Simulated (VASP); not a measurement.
# ZnSe (F-43m) in VASP: notebook

The runs below take ZnSe through single point, with PBE0.

All numbers are computed with VASP 6.6.1; they aren't measurements. Logs are shortened: lines on timing, memory, paths and dates and some standing lists are left out, and cuts for length are marked.

## Step 1: The cell of the first run

Symmetry: F-43m, No. 216, cubic system. Conventional cell: a = 5.591 Å, b = 5.591 Å, c = 5.591 Å, α = 90.00°, β = 90.00°, γ = 90.00°. Within 3.2 Å of Se (site symmetry -43m) lie 4 Zn at 2.42 Å. Zn (site symmetry -43m) has 4 Se at 2.42 Å within 3.2 Å.

## Step 2: Single point, PBE0

POSCAR

```
ZnSe
1.0
    0.0000000000      2.7955007105      2.7955007105
    2.7955007105      0.0000000000      2.7955007105
    2.7955007105      2.7955007105      0.0000000000
Se Zn
1 1
Direct
    0.7500000000      0.7500000000      0.7500000000
    0.0000000000      0.0000000000      0.0000000000
```

INCAR.step1

```
  ALGO = Normal
  EDIFF = 1E-5
  ENCUT = 520
  GGA = PE
  ISIF = 2
  ISMEAR = -1
  LASPH = True
  LCHARG = False
  LREAL = False
  LWAVE = True
  NBANDS = 16
  NELM = 100
  PREC = Accurate
  SIGMA = 0.05
```

INCAR.step2

```
  AEXX = 0.25
  ALGO = Normal
  EDIFF = 1E-7
  ENCUT = 520
  GGA = PE
  ISIF = 2
  ISMEAR = -1
  ISTART = 1
  LASPH = True
  LCHARG = False
  LHFCALC = True
  LREAL = False
  LWAVE = False
  NBANDS = 16
  NELM = 100
  PREC = Accurate
  PRECFOCK = Normal
  SIGMA = 0.05
```

KPOINTS

```
k-points
0
Gamma
  4 4 4
```

Potentials or basis: VASP PAW PBE potentials, release 64 (Se, Zn).

The run is started by

```bash
$ cat potpaw_PBE.64/Se/POTCAR potpaw_PBE.64/Zn/POTCAR > POTCAR
$ cp INCAR.step1 INCAR
$ mpirun -np 1 vasp_std > vasp.out
$ cp INCAR.step2 INCAR
$ mpirun -np 1 vasp_std > vasp.out
```

OUTCAR:

```text
AEXX = 0.25
   EDIFF = 1E-7
   ENCUT = 520
   GGA = PE
   ISIF = 2
   ISMEAR = -1
   ISTART = 1
   LASPH = True
   LHFCALC = True
   LREAL = False
   NELM = 100
   PREC = Accurate
   PRECFOCK = Normal

 ion  position               nearest neighbor table
   1  0.750  0.750  0.750-   2 2.42   2 2.42   2 2.42   2 2.42
   2  0.000  0.000  0.000-   1 2.42   1 2.42   1 2.42   1 2.42

  LATTYP: Found a face centered cubic cell.
 ALAT       =     5.5910014210

  Lattice vectors:

 A1 = (   0.0000000000,   2.7955007105,   2.7955007105)
 A2 = (   2.7955007105,   0.0000000000,   2.7955007105)
 A3 = (   2.7955007105,   2.7955007105,   0.0000000000)

Analysis of symmetry for initial positions (statically):
=====================================================================
 Subroutine PRICEL returns:
 Original cell was already a primitive cell.

 Routine SETGRP: Setting up the symmetry group for a
 face centered cubic supercell.

 Subroutine GETGRP returns: Found 24 space group operations
 (whereof 24 operations were pure point group operations)
 out of a pool of 48 trial point group operations.

The static configuration has the point symmetry T_d .

Analysis of symmetry for dynamics (positions and initial velocities):
=====================================================================
 Subroutine PRICEL returns:
 Original cell was already a primitive cell.

 Routine SETGRP: Setting up the symmetry group for a
 face centered cubic supercell.

 Subroutine GETGRP returns: Found 24 space group operations
 (whereof 24 operations were pure point group operations)
 out of a pool of 48 trial point group operations.

The dynamic configuration has the point symmetry T_d .

 Subroutine INISYM returns: Found 24 space group operations
 (whereof 24 operations are pure point group operations),
 and found     1 'primitive' translations

----------------------------------------------------------------------------------------

                                     Primitive cell

  volume of cell :      43.6927

  direct lattice vectors                    reciprocal lattice vectors
     0.000000000  2.795500710  2.795500710    -0.178858835  0.178858835  0.178858835
     2.795500710  0.000000000  2.795500710     0.178858835 -0.178858835  0.178858835
     2.795500710  2.795500710  0.000000000     0.178858835  0.178858835 -0.178858835

  length of vectors
     3.953435018  3.953435018  3.953435018     0.309792589  0.309792589  0.309792589

  position of ions in fractional coordinates (direct lattice)
     0.750000000  0.750000000  0.750000000
     0.000000000  0.000000000  0.000000000

  ion indices of the primitive-cell ions
   primitive index   ion index
                 1           1
                 2           2

----------------------------------------------------------------------------------------

 KPOINTS: k-points

Automatic generation of k-mesh.
 Grid dimensions read from file:
 generate k-points for:    4    4    4

 Generating k-lattice:

  Cartesian coordinates                     Fractional coordinates (reciprocal lattice)
    -0.044714709  0.044714709  0.044714709     0.250000000  0.000000000  0.000000000
     0.044714709 -0.044714709  0.044714709     0.000000000  0.250000000  0.000000000
     0.044714709  0.044714709 -0.044714709     0.000000000  0.000000000  0.250000000

  Length of vectors
     0.077448147  0.077448147  0.077448147

  Shift w.r.t. Gamma in fractional coordinates (k-lattice)
     0.000000000  0.000000000  0.000000000

 Subroutine IBZKPT returns following result:
 ===========================================

 Found      8 irreducible k-points:

 Following reciprocal coordinates:
            Coordinates               Weight
  0.000000  0.000000  0.000000      1.000000
  0.250000  0.000000  0.000000      8.000000
  0.500000  0.000000  0.000000      4.000000
  0.250000  0.250000  0.000000      6.000000
  0.500000  0.250000  0.000000     24.000000
 -0.250000  0.250000  0.000000     12.000000
  0.500000  0.500000  0.000000      3.000000
 -0.250000  0.500000  0.250000      6.000000
   k-points           NKPTS =      8   k-points in BZ     NKDIM =     64   number of bands    NBANDS=     16
   number of dos      NEDOS =    301   number of ions     NIONS =      2
   total plane-waves  NPLWV =  27000
   dimension x,y,z NGX =    30 NGY =   30 NGZ =   30
   dimension x,y,z NGXF=    60 NGYF=   60 NGZF=   60
   ions per type =               1   1
   NGX,Y,Z   is equivalent  to a cutoff of  12.62, 12.62, 12.62 a.u.
   NGXF,Y,Z  is equivalent  to a cutoff of  25.23, 25.23, 25.23 a.u.
 SYSTEM =  unknown system
   PREC   = accura    normal or accurate (medium, high low for compatibility)
   ISTART =      1    job   : 0-new  1-cont  2-samecut
   ICHARG =      0    charge: 1-file 2-atom 10-const
   ISPIN  =      1    spin polarized calculation?
   LNONCOLLINEAR =      F non collinear calculations
   LSORBIT =      F    spin-orbit coupling
   LASPH  =      T    aspherical Exc in radial PAW
   ENCUT  =  520.0 eV  38.22 Ry    6.18 a.u.   7.35  7.35  7.35*2*pi/ulx,y,z
   NELM   =    100;   NELMIN=  2; NELMDL=  0     # of ELM steps
   EDIFF  = 0.1E-06   stopping-criterion for ELM
   LREAL  =      F    real-space projection
   EDIFFG = 0.1E-05   stopping-criterion for IOM
   NSW    =      0    number of steps for IOM
   IBRION =     -1    ionic relax: 0-MD 1-quasi-New 2-CG
   NFREE  =      0    steps in history (QN), initial steepest desc. (CG)
   ISIF   =      2    stress and relaxation
   ISYM   =      3    0-nonsym 1-usesym 2-fastsym
   POTIM  = 0.5000    time-step for ionic-motion
   TEBEG  =    0.0;   TEEND  =   0.0 temperature during run
   PSTRESS=    0.0 pullay stress
   NELECT =      18.0000    total number of electrons
   NUPDOWN=      -1.0000    fix difference up-down
   EMIN   =  10.00;   EMAX   =-10.00  energy-range for DOS
   EFERMI =   0.00;   METHOD = LEGACY
   ISMEAR =    -1;   SIGMA  =   0.05  broadening in eV -4-tet -1-fermi 0-gaus
   EFERMI_NEDOS =   21; number of points for ismear=-14 and -15
   IALGO  =     38    algorithm
   IMIX   =      1    mixing-type and parameters
     AMIX     =   0.40;   BMIX     =  1.00
     AMIX_MAG =   1.60;   BMIX_MAG =  1.00
  volume/ion in A,a.u.               =      21.85       147.43
  Fermi-wavevector in a.u.,A,eV,Ry     =   1.218137  2.301945 20.189103  1.483857
  Thomas-Fermi vector in A             =   2.353433
   LORBIT       =      0    0 simple, 1 ext, 2 COOP (PROOUT), +10 PAW based schemes
   GGA     = PE    functional components
   LHFCALC =     T    Hartree Fock is set to
   PRECFOCK=normal    Normal, Fast or Accurate (Low or Medium for compatibility)
   ENCUT4O =  -1.0   cutoff for four orbital integrals eV
   NKREDX  =     1    reduce k-point grid by
   NKREDY  =     1    reduce k-point grid by
   NKREDZ  =     1    reduce k-point grid by
   AEXX    =    0.2500 exact exchange contribution
   HFSCREEN=    0.0000 screening length (either q_TF or 0.3 A-1)
   HFSCREENC=   0.0000 screening length for correlation (either q_TF or 0.3 A-1)
   ENCUTFOCK=  -1.0 apply spherical cutoff to Coloumb kernel
   IVDW    =     0    specifies the selected vdW correction
   LEPSILON=     F    determine dielectric tensor
   LRPA    =     F    only Hartree local field effects (RPA)
 non-spin polarized calculation
  energy-cutoff  :      520.00
  volume of cell :       43.69
 maximum number of plane-waves:      1243
 NGX is ok and might be reduce to    30

 number of electron      17.9999985 magnetization

 Free energy of the ion-electron system (eV)
  ---------------------------------------------------
  ext. energy  EPLUGINS =         0.00000000
  ---------------------------------------------------
  free energy    TOTEN  =        -7.92297644 eV

  energy without entropy =       -7.92297644  energy(sigma->0) =       -7.92297644

 E-fermi :   1.9844     XC(G=0):  -7.4956

 val. band max:        0.9393412102   @ k =   0.0000   0.0000   0.0000
 cond. band min:       4.2699213075   @ k =   0.0000   0.0000   0.0000
 fundamental gap:      3.3305800974
 Fermi energy:         1.9843996749

 k-point     1 :       0.0000    0.0000    0.0000
  band No.  band energies     occupation
      1     -13.7586      2.00000
      2      -7.4239      2.00000
      3      -7.4239      2.00000
      4      -7.4239      2.00000
      5      -7.0586      2.00000
      6      -7.0586      2.00000
      7       0.9393      2.00000
      8       0.9393      2.00000
      9       0.9393      2.00000
     10       4.2699      0.00000
     11       8.6281      0.00000
     12       8.6281      0.00000
     13       8.6281      0.00000
     14      13.1494      0.00000
     15      14.5199      0.00000
     16      14.5199      0.00000

 k-point     2 :       0.2500    0.0000    0.0000
  band No.  band energies     occupation
      1     -13.3276      2.00000
      2      -7.3727      2.00000
      3      -7.3727      2.00000
      4      -7.3138      2.00000
      5      -7.0594      2.00000
      6      -7.0594      2.00000
      7      -2.4394      2.00000
      8       0.4001      2.00000
      9       0.4001      2.00000
     10       5.6786      0.00000
     11       9.3181      0.00000
     12       9.3181      0.00000
     13       9.5685      0.00000
     14      13.3902      0.00000
     15      13.3902      0.00000
     16      13.6852      0.00000

 k-point     3 :       0.5000    0.0000    0.0000
  band No.  band energies     occupation
      1     -12.8173      2.00000
      2      -7.3351      2.00000
      3      -7.3351      2.00000
      4      -7.0431      2.00000
      5      -7.0431      2.00000
      6      -6.8561      2.00000
      7      -4.9334      2.00000
      8      -0.0465      2.00000
      9      -0.0465      2.00000
     10       5.4120      0.00000
     11       9.1834      0.00000
     12       9.1834      0.00000
     13      11.5252      0.00000
     14      14.2729      0.00000
     15      16.4151      0.00000
     16      16.4151      0.00000

 k-point     4 :       0.2500    0.2500    0.0000
  band No.  band energies     occupation
      1     -13.1830      2.00000
      2      -7.3757      2.00000
      3      -7.3127      2.00000
      4      -7.3127      2.00000
      5      -7.0804      2.00000
      6      -7.0352      2.00000
      7      -2.1981      2.00000
      8      -0.4853      2.00000
      9      -0.4853      2.00000
     10       6.5949      0.00000
     11       6.9675      0.00000
     12      11.1293      0.00000
     13      11.1293      0.00000
     14      11.1441      0.00000
     15      15.4530      0.00000
     16      17.2712      0.00000

 k-point     5 :       0.5000    0.2500    0.0000
  band No.  band energies     occupation
      1     -12.6702      2.00000
      2      -7.3129      2.00000
      3      -7.2550      2.00000
      4      -7.1450      2.00000
      5      -7.0336      2.00000
      6      -6.8493      2.00000
      7      -4.2299      2.00000
      8      -1.8261      2.00000
      9      -0.8722      2.00000
     10       6.4586      0.00000
     11       8.5729      0.00000
     12      10.4710      0.00000
     13      11.3868      0.00000
     14      14.3944      0.00000
     15      16.5829      0.00000
     16      17.4641      0.00000

 k-point     6 :      -0.2500    0.2500    0.0000
  band No.  band energies     occupation
      1     -12.8421      2.00000
      2      -7.3176      2.00000
      3      -7.3063      2.00000
      4      -7.1171      2.00000
      5      -7.0723      2.00000
      6      -6.9695      2.00000
      7      -3.7056      2.00000
      8      -1.9499      2.00000
      9      -0.0901      2.00000
     10       7.1180      0.00000
     11       9.2727      0.00000
     12       9.7320      0.00000
     13      10.3106      0.00000
     14      12.7455      0.00000
     15      15.3650      0.00000
     16      17.5302      0.00000

 k-point     7 :       0.5000    0.5000    0.0000
  band No.  band energies     occupation
      1     -12.5002      2.00000
      2      -7.3111      2.00000
      3      -7.1768      2.00000
      4      -7.1768      2.00000
      5      -7.0116      2.00000
      6      -6.8087      2.00000
      7      -4.4550      2.00000
      8      -1.5500      2.00000
      9      -1.5500      2.00000
     10       5.4254      0.00000
     11       6.1738      0.00000
     12      14.2238      0.00000
     13      14.8310      0.00000
     14      14.8310      0.00000
     15      17.1777      0.00000
     16      17.7272      0.00000

 k-point     8 :      -0.2500    0.5000    0.2500
  band No.  band energies     occupation
      1     -12.4957      2.00000
      2      -7.2798      2.00000
      3      -7.2311      2.00000
      4      -7.0976      2.00000
      5      -7.0733      2.00000
      6      -6.6794      2.00000
      7      -4.2437      2.00000
      8      -2.2704      2.00000
      9      -2.0653      2.00000
     10       8.1189      0.00000
     11       8.7941      0.00000
     12      10.0030      0.00000
     13      10.4591      0.00000
     14      15.3250      0.00000
     15      17.2410      0.00000
     16      17.4060      0.00000

------------------------ aborting loop because EDIFF is reached ----------------------------------------

  FORCE on cell =-STRESS in cart. coord.  units (eV):
  Direction    XX          YY          ZZ          XY          YZ          ZX
  --------------------------------------------------------------------------------------
  -------------------------------------------------------------------------------------
  Total        1.1560994      1.1560994      1.1560994      0.0000000      0.0000000     -0.0000000
  in kB       42.3932730     42.3932730     42.3932730      0.0000000      0.0000000     -0.0000000
  external PRESSURE =      42.3932730 kB  Pullay stress =       0.0000000 kB

 VOLUME and BASIS-vectors are now :
 -----------------------------------------------------------------------------
  energy-cutoff  :      520.00
  volume of cell :       43.69
      direct lattice vectors                 reciprocal lattice vectors
     0.000000000  2.795500710  2.795500710    -0.178858835  0.178858835  0.178858835
     2.795500710  0.000000000  2.795500710     0.178858835 -0.178858835  0.178858835
     2.795500710  2.795500710  0.000000000     0.178858835  0.178858835 -0.178858835

 POSITION                                       TOTAL-FORCE (eV/Angst)
 -----------------------------------------------------------------------------------
      4.19325      4.19325      4.19325        -0.000000     -0.000000     -0.000000
      0.00000      0.00000      0.00000         0.000000      0.000000      0.000000
 -----------------------------------------------------------------------------------
    total drift:                               -0.000040     -0.000042     -0.000022

  FREE ENERGIE OF THE ION-ELECTRON SYSTEM (eV)
  ---------------------------------------------------
  free  energy   TOTEN  =        -7.9229764392 eV

  energy  without entropy=       -7.9229764391  energy(sigma->0) =       -7.92297644
```

Run time: 5.1 min. Hardware: 1 thread of Intel Xeon Platinum 8488C (Sapphire Rapids), shared host; peak memory 0.17 GiB.

What came out:

```
Free energy            : -7.9230 eV
Pressure               : 4.2 GPa
Band gap on the k mesh : 3.33 eV
```

Levels at points of the mesh, in eV from the valence-band top:
```tsv
k point	band 5	band 6	band 7	band 8	band 9	band 10	band 11	band 12	band 13	band 14
(0.00, 0.00, 0.00)	-8.00	-8.00	0.00	0.00	0.00	3.33	7.69	7.69	7.69	12.21
(0.50, 0.00, 0.00)	-7.98	-7.80	-5.87	-0.99	-0.99	4.47	8.24	8.24	10.59	13.33
(0.50, 0.50, 0.00)	-7.95	-7.75	-5.39	-2.49	-2.49	4.49	5.23	13.28	13.89	13.89
```

Caveat: the k points lie up to 0.49 Å⁻¹ apart; the PAW data sets were made with another functional, which shifts forces and pressure a little.

## Step 3: Single point, PBE0

This run uses another cell than the first one, of 22.30 Å³/atom.

POSCAR

```
ZnSe
1.0
    0.0000000000      2.8147806350      2.8147806350
    2.8147806350      0.0000000000      2.8147806350
    2.8147806350      2.8147806350      0.0000000000
Se Zn
1 1
Direct
    0.7500000000      0.7500000000      0.7500000000
    0.0000000000      0.0000000000      0.0000000000
```

INCAR.step1

```
SYSTEM = ZnSe
PREC = Accurate
ENCUT = 520
EDIFF = 1E-5
ISMEAR = -1
SIGMA = 0.05
LREAL = .FALSE.
LASPH = .TRUE.
NELM = 60
ALGO = Normal
ISIF = 2
LWAVE = .TRUE.
LCHARG = .FALSE.
GGA = PE
NBANDS = 16
```

INCAR.step2

```
SYSTEM = ZnSe
PREC = Accurate
ENCUT = 520
EDIFF = 1E-6
ISMEAR = -1
SIGMA = 0.05
LREAL = .FALSE.
LASPH = .TRUE.
NELM = 60
ALGO = Normal
ISIF = 2
LWAVE = .FALSE.
LCHARG = .FALSE.
GGA = PE
LHFCALC = .TRUE.
AEXX = 0.25
PRECFOCK = Normal
ISTART = 1
NBANDS = 16
```

KPOINTS

```
regular mesh
0
G
  4 4 4
  0 0 0
```

Potentials or basis: VASP PAW PBE potentials, release 64 (Se, Zn).

The run is started by

```bash
$ cat potpaw_PBE.64/Se/POTCAR potpaw_PBE.64/Zn/POTCAR > POTCAR
$ cp INCAR.step1 INCAR
$ mpirun -np 1 vasp_std > vasp.out
$ cp INCAR.step2 INCAR
$ mpirun -np 1 vasp_std > vasp.out
```

Run time: 3.8 min. Hardware: 1 thread of Intel Xeon Platinum 8488C (Sapphire Rapids), shared host; peak memory 0.18 GiB.

Results (log left out):

```
Free energy            : -7.9425 eV
Pressure               : 2.6 GPa
Band gap on the k mesh : 3.23 eV
```

Levels at points of the mesh, in eV from the valence-band top:
```tsv
k point	band 5	band 6	band 7	band 8	band 9	band 10	band 11	band 12	band 13	band 14
(0.00, 0.00, 0.00)	-7.95	-7.95	0.00	0.00	0.00	3.23	7.69	7.69	7.69	12.12
(0.50, 0.00, 0.00)	-7.93	-7.75	-5.73	-0.95	-0.95	4.43	8.25	8.25	10.53	13.20
(0.50, 0.50, 0.00)	-7.90	-7.71	-5.29	-2.41	-2.41	4.53	5.24	13.11	13.73	13.73
```

Caveat: the k points lie up to 0.48 Å⁻¹ apart; the PAW data sets were made with another functional, which shifts forces and pressure a little.

(Continued in part 2 of 2.)
